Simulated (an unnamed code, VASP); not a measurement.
**Hf2S: VASP beside the unnamed code**

Contents of INCAR:

```
SYSTEM = Hf2S
ALGO = Normal
EDIFF = 1E-6
EDIFFG = -0.005
ENCUT = 600
GGA = PS
IBRION = 2
ISIF = 3
ISMEAR = 0
LASPH = .True.
LCHARG = .False.
LREAL = .False.
LWAVE = .False.
NELM = 100
NSW = 100
PREC = Accurate
SIGMA = 0.1
```

The input KPOINTS:

```
k-points
0
Gamma
  6 6 2
  0 0 0
```

The input POSCAR:

```
Hf2S
1.0
    3.3742737662      0.0000000000      0.0000000000
   -1.6871368831      2.9222068008      0.0000000000
    0.0000000000      0.0000000000     11.7174070300
Hf S
4 2
Direct
    0.6778988706      0.3414937414      0.8998521734
    0.2751083460      0.6651409164      0.3939319152
    0.7586061123      0.3895197750      0.5909444488
    0.3187982843      0.6711562990      0.1024850446
   -0.1487416896     -0.1593158223      0.7488287696
   -0.0162067437     -0.0583366406      0.2641724761
```

Input for the unnamed code:

```yaml
crystal:
  lattice:
    - [3.3742737662, 0.0, 0.0]
    - [-1.6871368831, 2.9222068008, 0.0]
    - [0.0, 0.0, 11.71740703]
  atoms:
    - { symbol: Hf, position: [0.6778988706, 0.3414937414, 0.8998521734] }
    - { symbol: Hf, position: [0.275108346, 0.6651409164, 0.3939319152] }
    - { symbol: Hf, position: [0.7586061123, 0.389519775, 0.5909444488] }
    - { symbol: Hf, position: [0.3187982843, 0.671156299, 0.1024850446] }
    - { symbol: S, position: [-0.1487416896, -0.1593158223, 0.7488287696] }
    - { symbol: S, position: [-0.0162067437, -0.0583366406, 0.2641724761] }
basis:
  ecutwfc: 420
kpoints:
  mp_grid: { grid: [6, 6, 2] }
hamiltonian:
  xc: pbesol
scf:
  occupations: { method: gaussian, width: 0.1 }
output:
  forces: true
  stress: true
  eigenvalues: true
relax:
  adjacent_minimum: "off"
  f_tol: 0.005
  max_steps: 100
  cell: { stress_tol: 0.05 }
```

Alike in both runs: task relaxation of cell and atoms; functional PBEsol; k mesh 6 × 6 × 2; occupations gaussian, width 0.1 eV; no spin polarisation.

|  | VASP | unnamed code |
| --- | --- | --- |
| version | VASP 6.6.1 | unnamed code |
| potentials or method | VASP PAW PBE potentials, release 64 (Hf_pv, S), cutoff 600 eV | scalar-relativistic, plane waves, PAW |
| valence electrons in the cell | 52 | 116 |

VASP gave:

| Quantity | Value |
| --- | --- |
| gap on the k mesh at the Fermi level, each at its own relaxed structure (eV) | none |
| relaxed volume (Å³/atom) | 18.79 |
| relaxed length of the cell vector where the two differ most (Å) | 3.346 |

Question: What did the unnamed code give for the same quantities?

Answer: gap on the k mesh at the Fermi level, each at its own relaxed structure (eV): none; relaxed volume (Å³/atom): 18.85; relaxed length of the cell vector where the two differ most (Å): 3.352.

VASP's potentials were made for PBE, not for PBEsol. A gap of «none» marks a metal or a gap that the smearing closes. VASP's potentials hold 52 valence electrons a cell and the unnamed code's 116, so a difference there can come from the potentials and not from the codes.

Neither program's run includes spin-orbit coupling.

Run times:

- unnamed code: 208 s of wall time on 1 thread of an Arm Neoverse V2, started by `dft run input.yaml --threads 1 --pin off --max-ram 2560MiB --backend cpu --events-out ev --progress --plain --runs-dir out`.

Each run was timed once on a host shared with other jobs, which can slow it. The unnamed code's time covers its whole relaxation, of 6 steps. The unnamed code was a development build. These times show the scale of the cost.
